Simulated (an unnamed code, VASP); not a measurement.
TiO3 in VASP and in the unnamed code

Contents of POSCAR:

```
TiO3
1.0
    3.9674570000     -0.0295270000      0.0315780000
   -0.0295270000      3.9503460000     -0.0313140000
    0.0337490000     -0.0334670000      4.2417040000
Ti O
1 3
Direct
    0.5001340000      0.4971060000      0.5311910000
    0.4960250000      0.4994230000      0.1231740000
    0.5046830000      0.9978420000      0.6181740000
    0.0047290000      0.4985170000      0.6107370000
```

The input INCAR.step1:

```
ALGO = Normal ; EDIFF = 1E-5
ENCUT = 580 ; GGA = PE
GGA_COMPAT = False ; ISMEAR = -1
ISPIN = 2 ; LASPH = True
LCHARG = False ; LMAXMIX = 4
LREAL = False ; LWAVE = True
MAGMOM = 1 0 0 0 ; NBANDS = 27
NELM = 200 ; PREC = Accurate
SIGMA = 0.1
```

The input INCAR.step2:

```
ALGO = Normal ; EDIFF = 1E-6
ENCUT = 580 ; GGA_COMPAT = False
ISIF = 2 ; ISMEAR = -1
ISPIN = 2 ; ISTART = 1
LASPH = True ; LCHARG = True
LELF = True ; LMAXMIX = 4
LMIXTAU = True ; LORBIT = 11
LREAL = False ; LVHAR = True
LWAVE = False ; MAGMOM = 1 0 0 0
METAGGA = R2SCAN ; NBANDS = 27
NELM = 200 ; PREC = Accurate
SIGMA = 0.1
```

KPOINTS

```
k-points
0
Gamma
  5 5 4
```

Input for the unnamed code:

```yaml
crystal:
  lattice:
    - [3.967457, -0.029527, 0.031578]
    - [-0.029527, 3.950346, -0.031314]
    - [0.033749, -0.033467, 4.241704]
  atoms:
    - { symbol: Ti, position: [0.500134, 0.497106, 0.531191], spin: 1.0 }
    - { symbol: O, position: [0.496025, 0.499423, 0.123174], spin: 0.0 }
    - { symbol: O, position: [0.504683, 0.997842, 0.618174], spin: 0.0 }
    - { symbol: O, position: [0.004729, 0.498517, 0.610737], spin: 0.0 }
kpoints:
  mp_grid: { grid: [5, 5, 4], shift: [0.0, 0.0, 0.0] }
magnetization:
  spin_polarized: true
scf:
  occupations: { method: fermi_dirac }
  lower_state_search: "off"
  max_iter: 200
hamiltonian:
  pseudopotentials: { kind: paw }
  xc: r2scan
basis:
  ecutwfc: 500
  fft_grid_basis: typed
output:
  forces: true
  stress: true
  eigenvalues: true
  bader: true
  populations: true
  elf: true
  write_potential: true
  volumetric_format: npy
  dos:
    e_range: [-12, 8]
    de: 0.05
    projected: { site_lists: { O: [O], Ti: [Ti] } }
checkpoint:
  read: saved_state
```

Alike in both runs: task single point; functional r2SCAN; k mesh 5 × 5 × 4; collinear spin.

```csv
,VASP,unnamed code
version,VASP 6.6.1,unnamed code
potentials or method,"VASP PAW PBE potentials, release 64 (Ti_sv, O)",PAW plane waves
plane-wave cutoff (eV),580,500
occupations,"fermi-dirac, width 0.1 eV",fermi-dirac
valence electrons in the cell,30,30
```

The unnamed code gave:

* pressure (GPa): -9.0
* traceless stress, the component that is largest in VASP (GPa): 0.05
* rms of the force components (eV/Å): 0.404
* net moment per atom (μB): 0.50
* size of the moment on the site where the two differ most (μB): 0.82

Estimate VASP's values.

pressure (GPa): -10.4; traceless stress, the component that is largest in VASP (GPa): 3.55; rms of the force components (eV/Å): 0.633; net moment per atom (μB): 0.00; size of the moment on the site where the two differ most (μB): 0.00.

The net moments are unlike, so the other rows may belong to different states. VASP's potentials were made for PBE, not for r2SCAN. Site moments also hang on the region over which each program counts them. Atom by atom the forces differ by 0.362 eV/Å (rms over components). The unnamed code's warnings: stability check not made.

The k mesh is coarse, so the values compare programs but aren't converged.
